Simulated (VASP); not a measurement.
# Mo3H (I4/mmm) in VASP: notebook

The runs below take Mo3H through single point, with PBE.

All numbers are computed with VASP 6.6.1; they aren't measurements. Logs are shortened: lines on timing, memory, paths and dates and some standing lists are left out, and cuts for length are marked.

### 1 The cell of the first run

The structure is tetragonal, space group I4/mmm (No. 139). The conventional cell has a = 3.128 Å, b = 3.128 Å, c = 10.269 Å, α = 90.00°, β = 90.00°, γ = 90.00°. H (site symmetry 4/mmm) has 6 Mo at 1.85 to 2.21 Å within 2.5 Å. Mo (site symmetry 4mm) has 1 H at 1.85 Å within 2.5 Å. Within 2.9 Å of Mo (site symmetry 4/mmm) lie 4 H at 2.21 Å and 8 Mo at 2.89 Å.

### 2 Single point, PBE, collinear spin

INCAR reads:

```
  PREC = Accurate
  ENCUT = 520
  EDIFF = 1E-6
  ISMEAR = 0
  SIGMA = 0.1
  LREAL = False
  LASPH = True
  NELM = 150
  ALGO = Normal
  ISIF = 2
  LWAVE = False
  LCHARG = False
  ISPIN = 2
  MAGMOM = 0 1 1 1
  LORBIT = 11
  LMAXMIX = 4
  GGA = PE
  NBANDS = 34
```

KPOINTS reads:

```
Automatic mesh
0
Gamma
  8 8 8
```

POSCAR reads:

```
Mo3H
1.0
   -1.5637786970      1.5637786970      5.1344407207
    1.5637786970     -1.5637786970      5.1344407207
    1.5637786970      1.5637786970     -5.1344407207
H Mo
1 3
Direct
    0.5000000000      0.5000000000      0.0000000000
    0.6805135108      0.6805135108      0.0000000000
    0.3194864892      0.3194864892      0.0000000000
    0.0000000000      0.0000000000      0.0000000000
```

Potentials or basis: VASP PAW PBE potentials, release 64 (H, Mo_sv).

Started as:

```
$ cat potpaw_PBE.64/H/POTCAR potpaw_PBE.64/Mo_sv/POTCAR > POTCAR
$ mpirun -np 1 vasp_std > vasp.out
```

OUTCAR:

```text
PREC = Accurate
   ENCUT = 520
   EDIFF = 1E-6
   ISMEAR = 0
   LREAL = False
   LASPH = True
   NELM = 150
   ISIF = 2
   ISPIN = 2
   LORBIT = 11
   GGA = PE

 ion  position               nearest neighbor table
   1  0.500  0.500  0.000-   2 1.85   3 1.85
   2  0.681  0.681  0.000-   1 1.85   3 2.63   3 2.63   3 2.63   3 2.63   4 2.89   4 2.89   4 2.89
                             4 2.89   4 3.28
   3  0.319  0.319  0.000-   1 1.85   2 2.63   2 2.63   2 2.63   2 2.63   4 2.89   4 2.89   4 2.89
                             4 2.89   4 3.28
   4  0.000  0.000  0.000-   2 2.89   2 2.89   2 2.89   3 2.89   2 2.89   3 2.89   3 2.89   3 2.89
                             2 3.28   3 3.28

  LATTYP: Found a body centered tetragonal cell.
 ALAT       =     3.1275573940
 C/A-ratio  =     3.2833550748

  Lattice vectors:

 A1 = (  -1.5637786970,   1.5637786970,   5.1344407207)
 A2 = (   1.5637786970,  -1.5637786970,   5.1344407207)
 A3 = (   1.5637786970,   1.5637786970,  -5.1344407207)

Analysis of symmetry for initial positions (statically):
=====================================================================
 Subroutine PRICEL returns:
 Original cell was already a primitive cell.

 Routine SETGRP: Setting up the symmetry group for a
 body centered tetragonal supercell.

 Subroutine GETGRP returns: Found 16 space group operations
 (whereof 16 operations were pure point group operations)
 out of a pool of 16 trial point group operations.

The static configuration has the point symmetry D_4h.

Analysis of symmetry for dynamics (positions and initial velocities):
=====================================================================
 Subroutine PRICEL returns:
 Original cell was already a primitive cell.

 Routine SETGRP: Setting up the symmetry group for a
 body centered tetragonal supercell.

 Subroutine GETGRP returns: Found 16 space group operations
 (whereof 16 operations were pure point group operations)
 out of a pool of 16 trial point group operations.

The dynamic configuration has the point symmetry D_4h.

Analysis of structural, dynamic, and magnetic symmetry:
=====================================================================
 Subroutine PRICEL returns:
 Original cell was already a primitive cell.

 Routine SETGRP: Setting up the symmetry group for a
 body centered tetragonal supercell.

 Subroutine GETGRP returns: Found 16 space group operations
 (whereof 16 operations were pure point group operations)
 out of a pool of 16 trial point group operations.

The overall configuration has the point symmetry D_4h.

 Subroutine INISYM returns: Found 16 space group operations
 (whereof 16 operations are pure point group operations),
 and found     1 'primitive' translations

----------------------------------------------------------------------------------------

                                     Primitive cell

  volume of cell :      50.2231

  direct lattice vectors                    reciprocal lattice vectors
    -1.563778697  1.563778697  5.134440721     0.000000000  0.319738337  0.097381590
     1.563778697 -1.563778697  5.134440721     0.319738337  0.000000000  0.097381590
     1.563778697  1.563778697 -5.134440721     0.319738337  0.319738337  0.000000000

  length of vectors
     5.590464126  5.590464126  5.590464126     0.334239103  0.334239103  0.452178293

  position of ions in fractional coordinates (direct lattice)
     0.500000000  0.500000000  0.000000000
     0.680513511  0.680513511  0.000000000
     0.319486489  0.319486489  0.000000000
     0.000000000  0.000000000  0.000000000

  ion indices of the primitive-cell ions
   primitive index   ion index
                 1           1
                 2           2
                 3           3
                 4           4

----------------------------------------------------------------------------------------

 KPOINTS: Automatic mesh

Automatic generation of k-mesh.
 Grid dimensions read from file:
 generate k-points for:    8    8    8

 Generating k-lattice:

  Cartesian coordinates                     Fractional coordinates (reciprocal lattice)
     0.000000000  0.039967292  0.012172699     0.125000000 -0.000000000  0.000000000
     0.039967292  0.000000000  0.012172699    -0.000000000  0.125000000  0.000000000
     0.039967292  0.039967292  0.000000000     0.000000000  0.000000000  0.125000000

  Length of vectors
     0.041779888  0.041779888  0.056522287

  Shift w.r.t. Gamma in fractional coordinates (k-lattice)
     0.000000000  0.000000000  0.000000000

 Subroutine IBZKPT returns following result:
 ===========================================

 Found     59 irreducible k-points:

 Following reciprocal coordinates:
            Coordinates               Weight
  0.000000  0.000000  0.000000      1.000000
  0.125000  0.000000  0.000000      8.000000
  0.250000  0.000000  0.000000      8.000000
  0.375000  0.000000  0.000000      8.000000
  0.500000  0.000000  0.000000      4.000000
  0.125000  0.125000  0.000000      8.000000
[... 16 lines left out ...]
  0.250000  0.125000  0.125000     16.000000
  0.375000  0.125000  0.125000      8.000000
 [... further k-points ...]
   k-points           NKPTS =     59   k-points in BZ     NKDIM =     59   number of bands    NBANDS=     34
   number of dos      NEDOS =    301   number of ions     NIONS =      4
   total plane-waves  NPLWV =  74088
   dimension x,y,z NGX =    42 NGY =   42 NGZ =   42
   dimension x,y,z NGXF=    84 NGYF=   84 NGZF=   84
   ions per type =               1   3
   NGX,Y,Z   is equivalent  to a cutoff of  12.49, 12.49, 12.49 a.u.
   NGXF,Y,Z  is equivalent  to a cutoff of  24.98, 24.98, 24.98 a.u.
 SYSTEM =  unknown system
   PREC   = accura    normal or accurate (medium, high low for compatibility)
   ISTART =      0    job   : 0-new  1-cont  2-samecut
   ICHARG =      2    charge: 1-file 2-atom 10-const
   ISPIN  =      2    spin polarized calculation?
   LNONCOLLINEAR =      F non collinear calculations
   LSORBIT =      F    spin-orbit coupling
   LASPH  =      T    aspherical Exc in radial PAW
   ENCUT  =  520.0 eV  38.22 Ry    6.18 a.u.  10.39 10.39 10.39*2*pi/ulx,y,z
   NELM   =    150;   NELMIN=  2; NELMDL= -5     # of ELM steps
   EDIFF  = 0.1E-05   stopping-criterion for ELM
   LREAL  =      F    real-space projection
   EDIFFG = 0.1E-04   stopping-criterion for IOM
   NSW    =      0    number of steps for IOM
   IBRION =     -1    ionic relax: 0-MD 1-quasi-New 2-CG
   NFREE  =      0    steps in history (QN), initial steepest desc. (CG)
   ISIF   =      2    stress and relaxation
   ISYM   =      2    0-nonsym 1-usesym 2-fastsym
   POTIM  = 0.5000    time-step for ionic-motion
   TEBEG  =    0.0;   TEEND  =   0.0 temperature during run
   PSTRESS=    0.0 pullay stress
   NELECT =      43.0000    total number of electrons
   NUPDOWN=      -1.0000    fix difference up-down
   EMIN   =  10.00;   EMAX   =-10.00  energy-range for DOS
   EFERMI =   0.00;   METHOD = LEGACY
   ISMEAR =     0;   SIGMA  =   0.10  broadening in eV -4-tet -1-fermi 0-gaus
   EFERMI_NEDOS =   21; number of points for ismear=-14 and -15
   IALGO  =     38    algorithm
   IMIX   =      4    mixing-type and parameters
     AMIX     =   0.40;   BMIX     =  1.00
     AMIX_MAG =   1.60;   BMIX_MAG =  1.00
  volume/ion in A,a.u.               =      12.56        84.73
  Fermi-wavevector in a.u.,A,eV,Ry     =   1.554520  2.937617 32.878934  2.416533
  Thomas-Fermi vector in A             =   2.658594
   LORBIT       =     11    0 simple, 1 ext, 2 COOP (PROOUT), +10 PAW based schemes
   GGA     = PE    functional components
   LHFCALC =     F    Hartree Fock is set to
   AEXX    =    0.0000 exact exchange contribution
   IVDW    =     0    specifies the selected vdW correction
   LEPSILON=     F    determine dielectric tensor
   LRPA    =     F    only Hartree local field effects (RPA)
 spin polarized calculation
 Gauss-broadening in eV      SIGMA  =   0.10
  energy-cutoff  :      520.00
  volume of cell :       50.22
 maximum number of plane-waves:      1372
 NGX is ok and might be reduce to    42

 number of electron      43.0000001 magnetization       0.0007667

 number of electron      43.0000001 magnetization      -0.0004565

 Free energy of the ion-electron system (eV)
  ---------------------------------------------------
  ext. energy  EPLUGINS =         0.00000000
  ---------------------------------------------------
  free energy    TOTEN  =       -35.54878313 eV

  energy without entropy =      -35.53640971  energy(sigma->0) =      -35.54259642

 E-fermi :  11.9516     XC(G=0): -13.1851

 val. band max:       11.9480745923   @ k =  -0.1250   0.2500   0.1250
 cond. band min:      11.9568754198   @ k =  -0.2500   0.1250   0.0000
 fundamental gap:      0.0088008275
 Fermi energy:        11.9515560991

 spin component 1

 k-point     1 :       0.0000    0.0000    0.0000
  band No.  band energies     occupation
      1     -49.3475      1.00000
      2     -49.1679      1.00000
      3     -48.9020      1.00000
      4     -23.5767      1.00000
      5     -23.5242      1.00000
      6     -23.3673      1.00000
[... 25 lines left out ...]
     32      24.2237      0.00000
     33      24.2237      0.00000

 k-point     2 :       0.1250    0.0000    0.0000
  band No.  band energies     occupation
      1     -49.3324      1.00000
      2     -49.1646      1.00000
      3     -48.9110      1.00000
      4     -23.6664      1.00000
      5     -23.6303      1.00000
      6     -23.3526      1.00000
[... 25 lines left out ...]
     32      23.7007      0.00000
     33      24.3991      0.00000
[... 754 lines left out ...]
     32      21.6100      0.00000
     33      22.2450      0.00000

 k-point    24 :       0.3750    0.1250    0.1250
  band No.  band energies     occupation
      1     -49.2436      1.00000
      2     -49.0381      1.00000
      3     -49.0362      1.00000
      4     -23.7969      1.00000
      5     -23.7566      1.00000
      6     -23.6841      1.00000
[... 25 lines left out ...]
     32      21.2611      0.00000
     33      22.5519      0.00000

 [... further k-points ...]

 spin component 2

 k-point     1 :       0.0000    0.0000    0.0000
  band No.  band energies     occupation
      1     -49.3474      1.00000
      2     -49.1679      1.00000
      3     -48.9020      1.00000
      4     -23.5767      1.00000
      5     -23.5242      1.00000
      6     -23.3674      1.00000
[... 25 lines left out ...]
     32      24.2237      0.00000
     33      24.2237      0.00000

 k-point     2 :       0.1250    0.0000    0.0000
  band No.  band energies     occupation
      1     -49.3324      1.00000
      2     -49.1645      1.00000
      3     -48.9110      1.00000
      4     -23.6665      1.00000
      5     -23.6303      1.00000
      6     -23.3526      1.00000
[... 25 lines left out ...]
     32      23.7006      0.00000
     33      24.3991      0.00000
[... 754 lines left out ...]
     32      21.6099      0.00000
     33      22.2449      0.00000

 k-point    24 :       0.3750    0.1250    0.1250
  band No.  band energies     occupation
      1     -49.2435      1.00000
      2     -49.0381      1.00000
      3     -49.0362      1.00000
      4     -23.7969      1.00000
      5     -23.7567      1.00000
      6     -23.6841      1.00000
[... 25 lines left out ...]
     32      21.2610      0.00000
     33      22.5518      0.00000

 [... further k-points ...]

 [bands above 33 left out]

------------------------ aborting loop because EDIFF is reached ----------------------------------------

  FORCE on cell =-STRESS in cart. coord.  units (eV):
  Direction    XX          YY          ZZ          XY          YZ          ZX
  --------------------------------------------------------------------------------------
  -------------------------------------------------------------------------------------
  Total        0.0828787      0.0828787      0.1509706      0.0000000     -0.0000000      0.0000000
  in kB        2.6439305      2.6439305      4.8161414      0.0000000     -0.0000000      0.0000000
  external PRESSURE =       3.3680008 kB  Pullay stress =       0.0000000 kB

 VOLUME and BASIS-vectors are now :
 -----------------------------------------------------------------------------
  energy-cutoff  :      520.00
  volume of cell :       50.22
      direct lattice vectors                 reciprocal lattice vectors
    -1.563778697  1.563778697  5.134440721     0.000000000  0.319738337  0.097381590
     1.563778697 -1.563778697  5.134440721     0.319738337  0.000000000  0.097381590
     1.563778697  1.563778697 -5.134440721     0.319738337  0.319738337  0.000000000

 POSITION                                       TOTAL-FORCE (eV/Angst)
 -----------------------------------------------------------------------------------
      0.00000      0.00000      5.13444         0.000000      0.000000      0.000000
      0.00000      0.00000      6.98811        -0.000000     -0.000000     -0.017159
      0.00000      0.00000      3.28077        -0.000000     -0.000000      0.017159
      0.00000      0.00000      0.00000         0.000000      0.000000      0.000000
 -----------------------------------------------------------------------------------
    total drift:                               -0.000000     -0.000000      0.000000

  FREE ENERGIE OF THE ION-ELECTRON SYSTEM (eV)
  ---------------------------------------------------
  free  energy   TOTEN  =       -35.5487831324 eV

  energy  without entropy=      -35.5364097070  energy(sigma->0) =      -35.54259642

 total charge

# of ion       s       p       d       tot
------------------------------------------
    1        0.536   0.036   0.000   0.572
    2        2.376   6.211   3.955  12.542
    3        2.376   6.211   3.955  12.542
    4        2.297   6.167   3.846  12.310
--------------------------------------------------
tot          7.585  18.624  11.757  37.966

 magnetization (x)

# of ion       s       p       d       tot
------------------------------------------
    1        0.000  -0.000   0.000   0.000
    2       -0.000  -0.000  -0.000  -0.000
    3       -0.000  -0.000  -0.000  -0.000
    4       -0.000  -0.000  -0.000  -0.000
--------------------------------------------------
tot         -0.000  -0.000  -0.000  -0.000
```

Run time: 7.9 min. Hardware: 1 thread of Intel Xeon 8259CL, shared host; peak memory 0.37 GiB.

What came out:

| Item | Value |
| --- | --- |
| Free energy | -35.5488 eV |
| Pressure | 0.3 GPa |
| Largest force | 0.017 eV/Å |
| Net moment | 0.00 μB per cell |
| Valence electrons inside the program's atomic spheres | H 0.57; Mo 12.54, 12.31 (each value once) |

Forces on the atoms (eV/Å):
```
H    0.000  0.000  0.000
Mo   0.000  0.000 -0.017
Mo   0.000  0.000  0.017
Mo   0.000  0.000  0.000
```

Stress tensor (GPa, compression positive):
```
0.26 0.00 0.00
0.00 0.26 0.00
0.00 0.00 0.48
```

[end of part 1 of 2]
